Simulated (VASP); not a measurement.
Li3BO, 5 atoms in the cell. It takes space group Pm-3m (No. 221, cubic). Conventional cell: a = 3.556 Å, b = 3.556 Å, c = 3.556 Å, α = 90.00°, β = 90.00°, γ = 90.00°. Within 2.4 Å of B (site symmetry m-3m) lie 6 Li at 1.78 Å. Li (site symmetry 4/mmm) has 2 B at 1.78 Å within 2.4 Å. Within 3.3 Å of O (site symmetry m-3m) lie 12 Li at 2.51 Å and 8 B at 3.08 Å. 

| Quantity | Value |
| --- | --- |
| Program | VASP 6.6.1 |
| Task | single point |
| Functional | r2SCAN |
| Potentials or basis | VASP PAW PBE potentials, release 64 (B, Li_sv, O) |
| Cutoff | 520 eV |
| k mesh | 9 × 9 × 9 |
| Occupations | fermi-dirac, width 0.1 eV |
| Spin | no spin polarisation |
| Dipole correction | no |
| Further INCAR settings | ALGO = Normal; EDIFF = 1e-07; NBANDS = 17 |

Potentials or basis: VASP PAW PBE potentials, release 64 (B, Li_sv, O).

The run is started by

```console
$ cat potpaw_PBE.64/B/POTCAR potpaw_PBE.64/Li_sv/POTCAR potpaw_PBE.64/O/POTCAR > POTCAR
$ cp INCAR.step1 INCAR
$ mpirun -np 1 vasp_std > vasp.out
$ cp INCAR.step2 INCAR
$ mpirun -np 1 vasp_std > vasp.out
```

Hardware: 1 thread of Intel Xeon 8481C, with other jobs on the host.

Estimate the wall time of this run.

Wall time 3.2 min on 1 thread of Intel Xeon 8481C (shared host), peak memory 0.17 GiB. Counts: k points 35.
